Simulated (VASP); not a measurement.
Write the native input for VASP 6.6.1 that does the following.

* Task: relaxation of cell and atoms
* Functional: r2SCAN
* Dispersion: rVV10
* Potentials or basis: VASP PAW PBE potentials, release 64 (Si, Ge_d, S)
* Cutoff: 550 eV
* k mesh: 4 × 4 × 8
* Occupations: fermi-dirac, width 0.03 eV
* Spin: no spin polarisation
* Dipole correction: no
* Further INCAR settings: ALGO = Normal; EDIFF = 1e-07; IBRION = 2; EDIFFG = -0.01; NSW = 100; ISIF = 3

Crystal: SiGeS4.

```xyz
6
Lattice="4.0582 -3.9757 0.0000 4.0582 3.9757 0.0000 0.0000 0.0000 3.4050" Properties=species:S:1:pos:R:3 pbc="T T T"
Si    4.0582    0.0000    1.7025
Ge    0.0000    0.0000    0.0000
S     5.5490    0.0000    0.0000
S     4.0582   -2.3997    1.7025
S     4.0582    2.3997    1.7025
S     2.5675    0.0000    0.0000
```

One way to write it, as run:

POSCAR

```
SiGeS4
1.0
    4.0582342537     -3.9757068863      0.0000000000
    4.0582342537      3.9757068863      0.0000000000
    0.0000000000      0.0000000000      3.4050300852
Si Ge S
1 1 4
Direct
    0.5000000000      0.5000000000      0.5000000000
    0.0000000000      0.0000000000      0.0000000000
    0.6836707005      0.6836707005      0.0000000000
    0.8017966053      0.1982033947      0.5000000000
    0.1982033947      0.8017966053      0.5000000000
    0.3163292995      0.3163292995      0.0000000000
```

INCAR.step1

```
ALGO = Normal
EDIFF = 1E-5
EDIFFG = -0.005
ENCUT = 550
GGA = PE
GGA_COMPAT = False
IBRION = 2
ISIF = 3
ISMEAR = -1
LASPH = True
LCHARG = False
LREAL = False
LWAVE = True
NELM = 120
NELMIN = 4
NSW = 100
PREC = Accurate
SIGMA = 0.03
```

INCAR.step2

```
ALGO = Normal
BPARAM = 11.95
CPARAM = 0.0093
EDIFF = 1E-7
EDIFFG = -0.01
ENCUT = 550
GGA_COMPAT = False
IBRION = 2
ISIF = 3
ISMEAR = -1
ISTART = 1
IVDW_NL = 2
LASPH = True
LCHARG = False
LMIXTAU = True
LREAL = False
LUSE_VDW = True
LWAVE = False
METAGGA = R2SCAN
NELM = 120
NELMIN = 4
NSW = 100
PREC = Accurate
SIGMA = 0.03
```

KPOINTS

```
k-points
0
Gamma
  4 4 8
```

Potentials or basis: VASP PAW PBE potentials, release 64 (Si, Ge_d, S).

Launch:

```console
$ cat potpaw_PBE.64/Si/POTCAR potpaw_PBE.64/Ge_d/POTCAR potpaw_PBE.64/S/POTCAR > POTCAR
$ cp INCAR.step1 INCAR
$ mpirun -np 1 vasp_std > vasp.out
$ cp INCAR.step2 INCAR
$ mpirun -np 1 vasp_std > vasp.out
```

It gave:

The relaxed volume is 18.47 Å³/atom. The relaxed cell is a = 5.720 Å, b = 5.720 Å, c = 3.387 Å, α = 90.00°, β = 90.00°, γ = 89.00° and the space group after relaxing (to 0.1 Å) is Cmmm (No. 65). The energy gained by relaxing is 1.1 meV/atom. The ionic steps are 10 and the pressure after relaxing is 0.0 GPa. The band gap on the k mesh is 0.13 eV (least direct gap 0.52 eV).

Caveat: the PAW data sets were made with another functional, which shifts forces and pressure a little.

Wall time 100 min on 1 thread of Intel Xeon 8259CL (shared host), peak memory 0.57 GiB.
